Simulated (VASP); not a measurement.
# Hf3N2 (Cmmm) in VASP: single point with PBE

Aim: the single point of Hf3N2 with PBE.

Program: VASP 6.6.1. These are calculated values, not measurements. Logs are shortened: lines on timing, memory, paths and dates and some standing lists are left out, and cuts for length are marked.

## Step 1: The cell of the first run

Symmetry: Cmmm, No. 65, orthorhombic system. The conventional cell has a = 4.498 Å, b = 5.376 Å, c = 7.900 Å, α = 90.00°, β = 90.00°, γ = 90.00°. Within 3.2 Å of Hf (site symmetry mm2) lie 4 N at 2.44 Å and 4 Hf at 2.81 to 3.18 Å. Within 2.3 Å of Hf (site symmetry mmm) lie 4 N at 1.75 Å. Within 2.3 Å of N (site symmetry 2/m) lie 2 Hf at 1.75 Å and 2 N at 2.25 Å.

## Step 2: Single point, PBE

INCAR

```
SYSTEM = Hf3N2
PREC = Accurate
ENCUT = 520
EDIFF = 1E-6
ISMEAR = 0
SIGMA = 0.1
LREAL = .False.
LASPH = .True.
NELM = 80
ALGO = Normal
ISIF = 2
LWAVE = .False.
LCHARG = .False.
GGA = PE
NBANDS = 28
```

KPOINTS

```
regular mesh
0
Gamma
  6 6 2
  0 0 0
```

POSCAR

```
Hf3N2
1.0
    2.2489824700     -2.6880208100      0.0000000000
    2.2489824700      2.6880208100      0.0000000000
    0.0000000000      0.0000000000      7.8997841100
Hf N
3 2
Direct
    0.5000000000      0.5000000000      0.7141602900
    0.5000000000      0.5000000000      0.2858397100
    0.0000000000      0.0000000000      0.5000000000
    0.0000000000      0.5000000000      0.5000000000
    0.5000000000      0.0000000000      0.5000000000
```

Potentials or basis: VASP PAW PBE potentials, release 64 (Hf_pv, N).

Launch:

```bash
$ cat potpaw_PBE.64/Hf_pv/POTCAR potpaw_PBE.64/N/POTCAR > POTCAR
$ mpirun -np 1 vasp_std > vasp.out
```

OUTCAR:

```text
SYSTEM = Hf3N2
   PREC = Accurate
   ENCUT = 520
   EDIFF = 1E-6
   ISMEAR = 0
   LREAL = .False.
   LASPH = .True.
   NELM = 80
   ISIF = 2
   GGA = PE

 ion  position               nearest neighbor table
   1  0.500  0.500  0.714-   4 2.44   5 2.44   5 2.44   4 2.44   3 2.81   3 2.81   3 3.18   3 3.18
                             2 3.38
   2  0.500  0.500  0.286-   4 2.44   5 2.44   5 2.44   4 2.44   3 2.81   3 2.81   3 3.18   3 3.18
                             1 3.38
   3  0.000  0.000  0.500-   4 1.75   5 1.75   4 1.75   5 1.75   1 2.81   2 2.81   1 2.81   2 2.81
                             2 3.18   2 3.18   1 3.18   1 3.18
   4  0.000  0.500  0.500-   3 1.75   3 1.75   1 2.44   2 2.44   1 2.44   2 2.44
   5  0.500  0.000  0.500-   3 1.75   3 1.75   1 2.44   1 2.44   2 2.44   2 2.44

  LATTYP: Found a base centered orthorhombic cell.
 ALAT       =     4.4979649400
 B/A-ratio  =     1.1952164349
 C/A-ratio  =     1.7563018421

  Lattice vectors:

 A1 = (   2.2489824700,  -2.6880208100,   0.0000000000)
 A2 = (   2.2489824700,   2.6880208100,   0.0000000000)
 A3 = (   0.0000000000,   0.0000000000,   7.8997841100)

Analysis of symmetry for initial positions (statically):
=====================================================================
 Subroutine PRICEL returns:
 Original cell was already a primitive cell.

 Routine SETGRP: Setting up the symmetry group for a
 base centered orthorhombic supercell.

 Subroutine GETGRP returns: Found  8 space group operations
 (whereof  8 operations were pure point group operations)
 out of a pool of  8 trial point group operations.

The static configuration has the point symmetry D_2h.

Analysis of symmetry for dynamics (positions and initial velocities):
=====================================================================
 Subroutine PRICEL returns:
 Original cell was already a primitive cell.

 Routine SETGRP: Setting up the symmetry group for a
 base centered orthorhombic supercell.

 Subroutine GETGRP returns: Found  8 space group operations
 (whereof  8 operations were pure point group operations)
 out of a pool of  8 trial point group operations.

The dynamic configuration has the point symmetry D_2h.

 Subroutine INISYM returns: Found  8 space group operations
 (whereof  8 operations are pure point group operations),
 and found     1 'primitive' translations

----------------------------------------------------------------------------------------

                                     Primitive cell

  volume of cell :      95.5133

  direct lattice vectors                    reciprocal lattice vectors
     2.248982470 -2.688020810  0.000000000     0.222322764 -0.186010465  0.000000000
     2.248982470  2.688020810  0.000000000     0.222322764  0.186010465  0.000000000
     0.000000000  0.000000000  7.899784110     0.000000000  0.000000000  0.126585738

  length of vectors
     3.504765046  3.504765046  7.899784110     0.289874636  0.289874636  0.126585738

  position of ions in fractional coordinates (direct lattice)
     0.500000000  0.500000000  0.714160290
     0.500000000  0.500000000  0.285839710
     0.000000000  0.000000000  0.500000000
     0.000000000  0.500000000  0.500000000
     0.500000000  0.000000000  0.500000000

  ion indices of the primitive-cell ions
   primitive index   ion index
                 1           1
                 2           2
                 3           3
                 4           4
                 5           5

----------------------------------------------------------------------------------------

 KPOINTS: regular mesh

Automatic generation of k-mesh.
 Grid dimensions read from file:
 generate k-points for:    6    6    2

 Generating k-lattice:

  Cartesian coordinates                     Fractional coordinates (reciprocal lattice)
     0.037053794 -0.031001744  0.000000000     0.166666667  0.000000000  0.000000000
     0.037053794  0.031001744  0.000000000     0.000000000  0.166666667  0.000000000
     0.000000000  0.000000000  0.063292869     0.000000000  0.000000000  0.500000000

  Length of vectors
     0.048312439  0.048312439  0.063292869

  Shift w.r.t. Gamma in fractional coordinates (k-lattice)
     0.000000000  0.000000000  0.000000000

 Subroutine IBZKPT returns following result:
 ===========================================

 Found     26 irreducible k-points:

 Following reciprocal coordinates:
            Coordinates               Weight
  0.000000  0.000000  0.000000      1.000000
  0.166667  0.000000  0.000000      4.000000
  0.333333  0.000000  0.000000      4.000000
  0.500000 -0.000000  0.000000      2.000000
  0.166667  0.166667  0.000000      2.000000
  0.333333  0.166667  0.000000      4.000000
[... 16 lines left out ...]
  0.333333  0.333333  0.500000      2.000000
  0.500000  0.333333  0.500000      4.000000
 [... further k-points ...]
   k-points           NKPTS =     26   k-points in BZ     NKDIM =     26   number of bands    NBANDS=     28
   number of dos      NEDOS =    301   number of ions     NIONS =      5
   total plane-waves  NPLWV =  47040
   dimension x,y,z NGX =    28 NGY =   28 NGZ =   60
   dimension x,y,z NGXF=    56 NGYF=   56 NGZF=  120
   ions per type =               3   2
   NGX,Y,Z   is equivalent  to a cutoff of  13.28, 13.28, 12.63 a.u.
   NGXF,Y,Z  is equivalent  to a cutoff of  26.56, 26.56, 25.25 a.u.
 SYSTEM =  Hf3N2
   PREC   = accura    normal or accurate (medium, high low for compatibility)
   ISTART =      0    job   : 0-new  1-cont  2-samecut
   ICHARG =      2    charge: 1-file 2-atom 10-const
   ISPIN  =      1    spin polarized calculation?
   LNONCOLLINEAR =      F non collinear calculations
   LSORBIT =      F    spin-orbit coupling
   LASPH  =      T    aspherical Exc in radial PAW
   ENCUT  =  520.0 eV  38.22 Ry    6.18 a.u.   6.52  6.52 14.69*2*pi/ulx,y,z
   NELM   =     80;   NELMIN=  2; NELMDL= -5     # of ELM steps
   EDIFF  = 0.1E-05   stopping-criterion for ELM
   LREAL  =      F    real-space projection
   EDIFFG = 0.1E-04   stopping-criterion for IOM
   NSW    =      0    number of steps for IOM
   IBRION =     -1    ionic relax: 0-MD 1-quasi-New 2-CG
   NFREE  =      0    steps in history (QN), initial steepest desc. (CG)
   ISIF   =      2    stress and relaxation
   ISYM   =      2    0-nonsym 1-usesym 2-fastsym
   POTIM  = 0.5000    time-step for ionic-motion
   TEBEG  =    0.0;   TEEND  =   0.0 temperature during run
   PSTRESS=    0.0 pullay stress
   NELECT =      40.0000    total number of electrons
   NUPDOWN=      -1.0000    fix difference up-down
   EMIN   =  10.00;   EMAX   =-10.00  energy-range for DOS
   EFERMI =   0.00;   METHOD = LEGACY
   ISMEAR =     0;   SIGMA  =   0.10  broadening in eV -4-tet -1-fermi 0-gaus
   EFERMI_NEDOS =   21; number of points for ismear=-14 and -15
   IALGO  =     38    algorithm
   IMIX   =      4    mixing-type and parameters
     AMIX     =   0.40;   BMIX     =  1.00
     AMIX_MAG =   1.60;   BMIX_MAG =  1.00
  volume/ion in A,a.u.               =      19.10       128.91
  Fermi-wavevector in a.u.,A,eV,Ry     =   1.224824  2.314581 20.411361  1.500193
  Thomas-Fermi vector in A             =   2.359884
   LORBIT       =      0    0 simple, 1 ext, 2 COOP (PROOUT), +10 PAW based schemes
   GGA     = PE    functional components
   LHFCALC =     F    Hartree Fock is set to
   AEXX    =    0.0000 exact exchange contribution
   IVDW    =     0    specifies the selected vdW correction
   LEPSILON=     F    determine dielectric tensor
   LRPA    =     F    only Hartree local field effects (RPA)
 non-spin polarized calculation
 Gauss-broadening in eV      SIGMA  =   0.10
  energy-cutoff  :      520.00
  volume of cell :       95.51
 maximum number of plane-waves:      2600
 NGX is ok and might be reduce to    28
   NGX = 13   NGY = 13   NGZ = 29

 number of electron      39.9999997 magnetization

 Free energy of the ion-electron system (eV)
  ---------------------------------------------------
  ext. energy  EPLUGINS =         0.00000000
  ---------------------------------------------------
  free energy    TOTEN  =       -37.09282245 eV

  energy without entropy =      -37.06915432  energy(sigma->0) =      -37.08098838

 E-fermi :   3.9180     XC(G=0): -10.0305

 val. band max:        3.9175447196   @ k =  -0.3333   0.1667   0.0000
 cond. band min:       3.9277216778   @ k =   0.3333   0.1667   0.0000
 fundamental gap:      0.0101769581
 Fermi energy:         3.9180390222

 k-point     1 :       0.0000    0.0000    0.0000
  band No.  band energies     occupation
      1     -28.3079      2.00000
      2     -28.1750      2.00000
      3     -27.9706      2.00000
      4     -27.8253      2.00000
      5     -27.8047      2.00000
      6     -27.7760      2.00000
[... 20 lines left out ...]
     27       6.5115      0.00000
     28       6.9121      0.00000

 k-point     2 :       0.1667    0.0000    0.0000
  band No.  band energies     occupation
      1     -28.3521      2.00000
      2     -28.1650      2.00000
      3     -27.9527      2.00000
      4     -27.8664      2.00000
      5     -27.8228      2.00000
      6     -27.7891      2.00000
[... 20 lines left out ...]
     27       6.5591      0.00000
     28       7.1561      0.00000

 k-point     3 :       0.3333    0.0000    0.0000
  band No.  band energies     occupation
      1     -28.4352      2.00000
      2     -28.1427      2.00000
      3     -27.9681      2.00000
      4     -27.9649      2.00000
      5     -27.8223      2.00000
      6     -27.7948      2.00000
[... 20 lines left out ...]
     27       6.5455      0.00000
     28       7.8200      0.00000

 k-point     4 :       0.5000   -0.0000    0.0000
  band No.  band energies     occupation
      1     -28.4762      2.00000
      2     -28.1279      2.00000
      3     -28.0228      2.00000
      4     -27.9888      2.00000
      5     -27.8083      2.00000
      6     -27.7960      2.00000
[... 578 lines left out ...]
     27       6.9762      0.00000
     28       7.3629      0.00000

 k-point    23 :       0.3333    0.3333    0.5000
  band No.  band energies     occupation
      1     -28.4013      2.00000
      2     -28.1219      2.00000
      3     -28.0569      2.00000
      4     -27.9808      2.00000
      5     -27.9621      2.00000
      6     -27.9087      2.00000
[... 20 lines left out ...]
     27       6.9921      0.00000
     28       8.1021      0.00000

 k-point    24 :       0.5000    0.3333    0.5000
  band No.  band energies     occupation
      1     -28.3465      2.00000
      2     -28.1232      2.00000
      3     -28.1200      2.00000
      4     -28.0566      2.00000
      5     -27.9646      2.00000
      6     -27.9109      2.00000
[... 20 lines left out ...]
     27       7.7493      0.00000
     28       8.4498      0.00000

 [... further k-points ...]

------------------------ aborting loop because EDIFF is reached ----------------------------------------

  FORCE on cell =-STRESS in cart. coord.  units (eV):
  Direction    XX          YY          ZZ          XY          YZ          ZX
  --------------------------------------------------------------------------------------
  -------------------------------------------------------------------------------------
  Total       51.8694673     48.0165512     -5.6644632      0.0000000      0.0000000      0.0000000
  in kB      870.0785352    805.4482284    -95.0178996      0.0000000      0.0000000      0.0000000
  external PRESSURE =     526.8362880 kB  Pullay stress =       0.0000000 kB

 VOLUME and BASIS-vectors are now :
 -----------------------------------------------------------------------------
  energy-cutoff  :      520.00
  volume of cell :       95.51
      direct lattice vectors                 reciprocal lattice vectors
     2.248982470 -2.688020810  0.000000000     0.222322764 -0.186010465  0.000000000
     2.248982470  2.688020810  0.000000000     0.222322764  0.186010465  0.000000000
     0.000000000  0.000000000  7.899784110     0.000000000  0.000000000  0.126585738

 POSITION                                       TOTAL-FORCE (eV/Angst)
 -----------------------------------------------------------------------------------
      2.24898      0.00000      5.64171         0.000000     -0.000000     -0.505924
      2.24898      0.00000      2.25807        -0.000000     -0.000000      0.505924
      0.00000      0.00000      3.94989        -0.000000     -0.000000      0.000000
      1.12449      1.34401      3.94989        -0.000000     -0.000000      0.000000
      1.12449     -1.34401      3.94989        -0.000000      0.000000      0.000000
 -----------------------------------------------------------------------------------
    total drift:                                0.000000      0.000000      0.000000

  FREE ENERGIE OF THE ION-ELECTRON SYSTEM (eV)
  ---------------------------------------------------
  free  energy   TOTEN  =       -37.0928224492 eV

  energy  without entropy=      -37.0691543163  energy(sigma->0) =      -37.08098838
```

Run time: 55 s. Hardware: 1 thread of Intel Xeon Platinum 8488C (Sapphire Rapids), shared host; peak memory 0.23 GiB.

What came out:

```yaml
Free_energy: -37.0928 eV
Pressure: 52.7 GPa
Largest_force: 0.506 eV/Å
Band_gap_on_the_k_mesh: zero (band 20 reaches 4.32 eV, above the bottom of band 21 at 3.71 eV)
```

Forces on the atoms (eV/Å):
```
Hf   0.000  0.000 -0.506
Hf   0.000  0.000  0.506
Hf   0.000  0.000  0.000
N    0.000  0.000  0.000
N    0.000  0.000  0.000
```

Caveat: the k points lie up to 0.40 Å⁻¹ apart; spin-orbit coupling is left out, which moves the levels of the heavy elements.
